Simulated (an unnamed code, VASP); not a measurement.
# Two plane-wave programs on GaSb

INCAR

```
PREC = Accurate
ENCUT = 520
EDIFF = 1E-6
ISMEAR = 0
SIGMA = 0.1
LREAL = False
LASPH = True
NELM = 80
ALGO = Normal
ISIF = 2
LWAVE = False
LCHARG = False
GGA = PE
NBANDS = 26
```

Contents of KPOINTS:

```
Automatic mesh
0
Gamma
  15 15 8
```

POSCAR

```
GaSb
1.0
    3.9787897561      0.0000000000      0.0000000000
   -1.9893948780      3.4457330051      0.0000000000
    0.0000000000      0.0000000000      7.1621462160
Ga Sb
2 2
Direct
    0.0000000000      0.0000000000      0.0000000000
    0.0000000000      0.0000000000      0.5000000000
    0.3333333333      0.6666666667      0.7500000000
    0.6666666667      0.3333333333      0.2500000000
```

Input for the unnamed code:

```yaml
crystal:
  lattice:
    - [3.9787897561, 0.0, 0.0]
    - [-1.989394878, 3.4457330051, 0.0]
    - [0.0, 0.0, 7.162146216]
  atoms:
    - { symbol: Ga, position: [0.0, 0.0, 0.0] }
    - { symbol: Ga, position: [0.0, 0.0, 0.5] }
    - { symbol: Sb, position: [0.3333333333, 0.6666666667, 0.75] }
    - { symbol: Sb, position: [0.6666666667, 0.3333333333, 0.25] }
basis:
  ecutwfc: 420
kpoints:
  mp_grid: { grid: [15, 15, 8] }
  band_path:
    path:
      - [[0.0, 0.0, 0.0], [0.5, 0.0, 0.0], [0.33333333, 0.33333333, 0.0], [0.0, 0.0, 0.0], [0.0, 0.0, 0.5], [0.5, 0.0, 0.5], [0.33333333, 0.33333333, 0.5], [0.0, 0.0, 0.5]]
      - [[0.5, 0.0, 0.5], [0.5, 0.0, 0.0]]
      - [[0.33333333, 0.33333333, 0.5], [0.33333333, 0.33333333, 0.0]]
    npoints: 14
hamiltonian:
  xc: pbe
scf:
  occupations: { method: gaussian, width: 0.1 }
  n_extra_bands: 10
output:
  forces: true
  stress: true
  eigenvalues: true
  populations: true
  dos: { projected: true, de: 0.02, nscf_kmesh: { grid: [18, 18, 10] } }
  bader: true
```

Alike in both runs: task single point; functional PBE; k mesh 15 × 15 × 8; occupations gaussian, width 0.1 eV; no spin polarisation.

|  | VASP | unnamed code |
| --- | --- | --- |
| version | VASP 6.6.1 | unnamed code |
| potentials or method | VASP PAW PBE potentials, release 64 (Ga_d, Sb) | scalar-relativistic, plane waves, PAW |
| plane-wave cutoff (eV) | 520 | 420 |
| valence electrons in the cell | 36 | 56 |

|  | VASP | unnamed code | unnamed code less VASP |
| --- | --- | --- | --- |
| gap on the k mesh at the Fermi level (eV) | none | none | - |
| pressure (GPa) | 0.0 | 0.0 | -0.02 |

A gap of «none» marks a metal or a gap that the smearing closes. VASP's potentials hold 36 valence electrons a cell and the unnamed code's 56, so a difference there can come from the potentials and not from the codes.

Neither program's run includes spin-orbit coupling.

Run times:

|  | unnamed code | VASP |
| --- | --- | --- |
| wall time | 83 s | not given |
| run on | 1 thread | 1 core |
| processor | Arm Neoverse V2 | AMD EPYC 9R45 (Zen 5) |
| launch command | `dft run input.yaml --threads 1 --pin off --max-ram 2048MiB --backend cpu --events-out ev --progress --plain --runs-dir out` | `mpirun -np 1 vasp_std > vasp.out` |

Each time is that of a single run on a shared host, so it is rough. A run may also have computed things that aren't shown. The unnamed code was a development build. These times show the scale of the cost.
